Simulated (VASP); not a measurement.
Runs of VASP 6.6.1 on CuCl. The structure is that of space group F-43m (No. 216), or close to it. The cells are those of the table. 

| level | potentials or basis | spin | cell | k mesh | smearing | gap on the mesh (eV) | pressure (GPa) | largest force (eV/Å) |
| --- | --- | --- | --- | --- | --- | --- | --- | --- |
| PBE | VASP PAW PBE potentials, release 64 (Cu, Cl) | off | a = 3.764 Å, angles 60.8°, 2 atoms | 3 × 3 × 3, shifted | fermi-dirac 0.051704 eV | 1.77 | 2.2 | 0.01 |
| PBE | VASP PAW PBE potentials, release 64 (Cu, Cl) | off | a = 3.764 Å, angles 60.8°, 2 atoms | 5 × 2 × 1 | gaussian 0.1 eV | (b) | 11.7 | (d) |
| PBEsol | VASP PAW PBE potentials, release 64 (Cu, Cl) | off | a = 3.789 Å, angles 60.8°, 2 atoms | 3 × 3 × 3 | methfessel-paxton 0.021 eV | 0.42 | -2.2 | 0.01 |
| RPBE | VASP PAW PBE potentials, release 64 (Cu, Cl) | off | a = 3.764 Å, angles 60.8°, 2 atoms | 3 × 3 × 3 | gaussian 0.1 eV | 0.72 | (a) | 0.01 |
| PBE | VASP PAW PBE potentials, release 64 (Cu, Cl) | off | a = 3.764 Å, angles 60.8°, 2 atoms | 3 × 3 × 3 | gaussian 0.47 eV | 0.62 | 3.1 | 0.02 |
| LDA | VASP PAW LDA potentials, release 64 (Cu, Cl) | collinear, zero start | a = 3.764 Å, angles 60.8°, 2 atoms | 2 × 1 × 4 | gaussian 0.1 eV | 0.38 | 4.8 | 1.86 |
| PBE | VASP PAW PBE potentials, release 64 (Cu, Cl) | off | a = 3.764 Å, angles 60.8°, 2 atoms | 3 × 3 × 3 | gaussian 0.1 eV | (c) | 2.9 | 0.01 |

Alike in all rows: task single point; cutoff (eV) 600.

**Question.** Estimate the missing entries.

**Answer.** (a) 5.8; (b) 0.54; (c) 0.58; (d) 1.87.

Caveats: all runs use coarse meshes; forces of over 1 eV/Å act on the atoms, so gaps and moduli don't describe the material at rest (some runs); the PAW data sets were made with another functional, which shifts forces and pressure a little (some runs).

A k mesh can miss the band edges.

Wall time of the runs with 2 atoms in the input: PBEsol single point, 14 s; RPBE single point, 17 s; PBE single point (4 runs), 14 to 57 s each; LDA single point, 27 s. They ran on one MPI rank of Intel Xeon 8259CL. Launch command: `mpirun -np 1 vasp_std > vasp.out`. The times give a sense of scale, and aren't a controlled comparison. The hosts were shared with other jobs.
